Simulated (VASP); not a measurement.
# Mn (P6/mmm) in VASP: a series of runs, part 2 of 2

VASP 6.6.1.

## (4) Single point, RPBE (volume scaled by 0.96)

Contents of INCAR:

```
ALGO     = Normal         # electronic algorithm
EDIFF    = 1E-6           # SCF threshold, eV
ENCUT    = 520            # plane-wave cutoff, eV
GGA      = RP             # functional
ISIF     = 2              # what is computed and relaxed
ISMEAR   = -1             # smearing method
LASPH    = True           # aspherical terms in the spheres
LCHARG   = False          # write CHGCAR
LREAL    = False          # projectors in reciprocal space
LWAVE    = False          # write WAVECAR
NBANDS   = 26             # bands
NELM     = 60             # most SCF steps
PREC     = Accurate       # precision mode
SIGMA    = 0.1            # smearing width, eV
```

Contents of KPOINTS:

```
k-points
0
Gamma
  10 10 14
```

Contents of POSCAR:

```
Mn
1.0
    3.8807551971      0.0000000000      0.0000000000
   -1.9403775985      3.3608325866      0.0000000000
    0.0000000000      0.0000000000      2.4325492413
Mn
3
Direct
    1.0000000000      1.0000000000      0.0000000000
    0.3333333333      0.6666666667      0.5000000000
    0.6666666667      0.3333333333      0.5000000000
```

Launch:

```
cat potpaw_PBE.64/Mn_pv/POTCAR > POTCAR
mpirun -np 1 vasp_std > vasp.out
```

It took 2 min on 1 thread of Intel Xeon 6975P-C, shared host; peak memory 0.19 GiB.

Results (log left out):

- Free energy: -25.0612 eV
- Pressure: 11.6 GPa

Stress tensor (GPa, compression positive):
```
11.94  0.00  0.00
 0.00 11.94  0.00
 0.00  0.00 11.01
```

Levels at points of the mesh, in eV from the Fermi level:
| k point | band 17 | band 18 | band 19 | band 20 | band 21 | band 22 |
| --- | --- | --- | --- | --- | --- | --- |
| (0.00, 0.00, 0.00) | -1.16 | -0.56 | -0.56 | -0.09 | -0.09 | 0.01 |
| (0.50, 0.00, 0.00) | -1.17 | -0.96 | 0.07 | 0.15 | 1.22 | 1.25 |
| (0.00, 0.00, 0.50) | -0.72 | -0.65 | -0.65 | 1.41 | 1.41 | 1.81 |
| (0.50, 0.00, 0.50) | -0.73 | -0.65 | 0.00 | 0.42 | 1.17 | 1.57 |

Caveat: the cell differs from its parent crystal (volume scaled by 0.96); the PAW data sets were made with another functional, which shifts forces and pressure a little; the run has no spin polarisation.

## (5) Single point, RPBE

This run uses another cell than the first one, of 11.02 Å³/atom, 1.136 times its volume.

Contents of INCAR:

```
PREC = Accurate ; ENCUT = 520
EDIFF = 1E-7 ; ISMEAR = -1
SIGMA = 0.1 ; LREAL = F
LASPH = T ; NELM = 60
ALGO = Normal ; ISIF = 2
LWAVE = F ; LCHARG = T
GGA = RP ; LELF = T
LVHAR = T ; NBANDS = 26
```

Contents of KPOINTS:

```
Automatic mesh
0
Gamma
  10 10 14
```

Contents of POSCAR:

```
Mn
1.0
    3.9339228341      0.0000000000      0.0000000000
   -1.9669614170      3.4068771108      0.0000000000
    0.0000000000      0.0000000000      2.4658759749
Mn
3
Direct
    1.0000000000      1.0000000000      0.0000000000
    0.3333333333      0.6666666667      0.5000000000
    0.6666666667      0.3333333333      0.5000000000
```

Launch:

```
cat potpaw_PBE.64/Mn_pv/POTCAR > POTCAR
mpirun -np 1 vasp_std > vasp.out
```

It took 2 min on 1 thread of Intel Xeon 6975P-C, shared host; peak memory 0.19 GiB.

It converged, with:

| Item | Value |
| --- | --- |
| Free energy | -25.1086 eV |
| Pressure | 0.1 GPa |

Stress tensor (GPa, compression positive):
```
0.14 0.00 0.00
0.00 0.14 0.00
0.00 0.00 0.00
```

Levels at points of the mesh, in eV from the Fermi level:
```csv
k point,band 16,band 17,band 18,band 19,band 20,band 21,band 22,band 23
"(0.00, 0.00, 0.00)",-1.66,-1.09,-0.52,-0.52,-0.08,-0.08,0.02,0.02
"(0.50, 0.00, 0.00)",-1.47,-1.11,-0.90,0.07,0.15,1.14,1.17,1.35
"(0.00, 0.00, 0.50)",-0.69,-0.69,-0.60,-0.60,1.33,1.33,1.71,1.71
"(0.50, 0.00, 0.50)",-1.29,-0.71,-0.61,-0.05,0.40,1.11,1.48,1.67
```

Caveat: the PAW data sets were made with another functional, which shifts forces and pressure a little; the run has no spin polarisation.

## (6) Single point, RPBE (volume scaled by 1.04)

Contents of INCAR:

```
PREC     = Accurate       # precision mode
ENCUT    = 520            # plane-wave cutoff, eV
EDIFF    = 1E-7           # SCF threshold, eV
ISMEAR   = -1             # smearing method
SIGMA    = 0.1            # smearing width, eV
LREAL    = False          # projectors in reciprocal space
LASPH    = True           # aspherical terms in the spheres
NELM     = 100            # most SCF steps
ALGO     = Normal         # electronic algorithm
ISIF     = 2              # what is computed and relaxed
LWAVE    = False          # write WAVECAR
LCHARG   = False          # write CHGCAR
GGA      = RP             # functional
NBANDS   = 26             # bands
```

Contents of KPOINTS:

```
regular mesh
0
Gamma
  10 10 14
```

Contents of POSCAR:

```
Mn
1.0
    3.9856909132      0.0000000000      0.0000000000
   -1.9928454566      3.4517095825      0.0000000000
    0.0000000000      0.0000000000      2.4983254327
Mn
3
Direct
    1.0000000000      1.0000000000      0.0000000000
    0.3333333333      0.6666666667      0.5000000000
    0.6666666667      0.3333333333      0.5000000000
```

Potentials or basis: VASP PAW PBE potentials, release 64 (Mn_pv).

Launch:

```
cat potpaw_PBE.64/Mn_pv/POTCAR > POTCAR
mpirun -np 1 vasp_std > vasp.out
```

OUTCAR:

```text
PREC = Accurate
   ENCUT = 520
   EDIFF = 1E-7
   ISMEAR = -1
   LREAL = False
   LASPH = True
   NELM = 100
   ISIF = 2
   GGA = RP

 ion  position               nearest neighbor table
   1  0.000  0.000  0.000-   2 2.62   3 2.62   2 2.62   3 2.62   3 2.62   3 2.62   2 2.62   2 2.62
                             3 2.62   3 2.62   2 2.62   2 2.62
   2  0.333  0.667  0.500-   3 2.30   3 2.30   3 2.30   1 2.62   1 2.62   1 2.62   1 2.62   1 2.62
                             1 2.62
   3  0.667  0.333  0.500-   2 2.30   2 2.30   2 2.30   1 2.62   1 2.62   1 2.62   1 2.62   1 2.62
                             1 2.62

  LATTYP: Found a hexagonal cell.
 ALAT       =     3.9856909132
 C/A-ratio  =     0.6268236768

  Lattice vectors:

 A1 = (   3.9856909132,   0.0000000000,   0.0000000000)
 A2 = (  -1.9928454566,   3.4517095825,   0.0000000000)
 A3 = (   0.0000000000,   0.0000000000,   2.4983254327)

Analysis of symmetry for initial positions (statically):
=====================================================================
 Subroutine PRICEL returns:
 Original cell was already a primitive cell.
[... 165 lines left out ...]
  ---------------------------------------------------
  ext. energy  EPLUGINS =         0.00000000
  ---------------------------------------------------
  free energy    TOTEN  =       -25.07095203 eV

  energy without entropy =      -24.94558395  energy(sigma->0) =      -25.00826799

 E-fermi :   9.6828     XC(G=0): -13.5003

 val. band max:        9.6696477667   @ k =   0.2000   0.0000   0.2143
 cond. band min:       9.6991072068   @ k =   0.0000   0.0000   0.0714
 fundamental gap:      0.0294594401
 Fermi energy:         9.6827616255

 k-point     1 :       0.0000    0.0000    0.0000
  band No.  band energies     occupation
      1     -38.5542      2.00000
      2     -38.5542      2.00000
      3     -38.2776      2.00000
      4     -38.2776      2.00000
      5     -38.2004      2.00000
      6     -38.0539      2.00000
[... 685 lines left out ...]
     25      11.3623      0.00000
     26      11.5780      0.00000

 [... further k-points ...]
[... 5 lines left out ...]
  --------------------------------------------------------------------------------------
  -------------------------------------------------------------------------------------
  Total       -1.9908685     -1.9908685     -1.8797811      0.0000000      0.0000000      0.0000000
  in kB      -92.8039107    -92.8039107    -87.6255947      0.0000000      0.0000000      0.0000000
  external PRESSURE =     -91.0778054 kB  Pullay stress =       0.0000000 kB

 VOLUME and BASIS-vectors are now :
 -----------------------------------------------------------------------------
  energy-cutoff  :      520.00
  volume of cell :       34.37
      direct lattice vectors                 reciprocal lattice vectors
     3.985690913  0.000000000  0.000000000     0.250897529  0.144855756  0.000000000
    -1.992845457  3.451709582  0.000000000     0.000000000  0.289711511  0.000000000
     0.000000000  0.000000000  2.498325433     0.000000000  0.000000000  0.400268110

 POSITION                                       TOTAL-FORCE (eV/Angst)
 -----------------------------------------------------------------------------------
      0.00000      0.00000      0.00000         0.000000      0.000000      0.000000
     -0.00000      2.30114      1.24916         0.000000      0.000000      0.000000
      1.99285      1.15057      1.24916        -0.000000      0.000000      0.000000
 -----------------------------------------------------------------------------------
    total drift:                               -0.000000      0.000000      0.000000

  FREE ENERGIE OF THE ION-ELECTRON SYSTEM (eV)
  ---------------------------------------------------
  free  energy   TOTEN  =       -25.0709520339 eV

  energy  without entropy=      -24.9455839512  energy(sigma->0) =      -25.00826799
```

Run time: 1.7 min. Hardware: 1 thread of Intel Xeon 6975P-C, shared host; peak memory 0.2 GiB.

What came out:

```
Free energy : -25.0710 eV
Pressure    : -9.1 GPa
```

Levels at points of the mesh, in eV from the Fermi level:
| k point | band 16 | band 17 | band 18 | band 19 | band 20 | band 21 | band 22 | band 23 |
| --- | --- | --- | --- | --- | --- | --- | --- | --- |
| (0.00, 0.00, 0.00) | -1.59 | -1.04 | -0.49 | -0.49 | -0.07 | -0.07 | 0.02 | 0.02 |
| (0.50, 0.00, 0.00) | -1.38 | -1.06 | -0.85 | 0.07 | 0.14 | 1.07 | 1.11 | 1.27 |
| (0.00, 0.00, 0.50) | -0.67 | -0.67 | -0.56 | -0.56 | 1.25 | 1.25 | 1.61 | 1.61 |
| (0.50, 0.00, 0.50) | -1.21 | -0.68 | -0.58 | -0.08 | 0.38 | 1.06 | 1.39 | 1.58 |

Caveat: the cell differs from its parent crystal (volume scaled by 1.04); the PAW data sets were made with another functional, which shifts forces and pressure a little; the run has no spin polarisation. Spin polarisation is off, so any magnetic state and its effect on volume and gap are missing.

## (7) Overview

| cell | gap on the mesh (eV) | pressure (GPa) |
| --- | --- | --- |
| a = 3.770, b = 3.770, c = 2.363 Å, angles 90.0, 90.0, 120.0°, 3 atoms | none | 43.8 |
| a = 3.826, b = 3.826, c = 2.398 Å, angles 90.0, 90.0, 120.0°, 3 atoms | none | 25.9 |
| a = 3.881, b = 3.881, c = 2.433 Å, angles 90.0, 90.0, 120.0°, 3 atoms | none | 11.6 |
| a = 3.934, b = 3.934, c = 2.466 Å, angles 90.0, 90.0, 120.0°, 3 atoms | none | 0.1 |
| a = 3.986, b = 3.986, c = 2.498 Å, angles 90.0, 90.0, 120.0°, 3 atoms | none | -9.1 |

Alike in all rows: task single point; level RPBE; potentials or basis VASP PAW PBE potentials, release 64 (Mn_pv); no spin polarisation; k mesh 10 × 10 × 14; cutoff (eV) 520; smearing fermi-dirac 0.1 eV.

Caveats: the PAW data sets were made with another functional, which shifts forces and pressure a little; the run has no spin polarisation.

Total energies depend on the potentials used, so only differences within one code and one set of settings carry meaning.
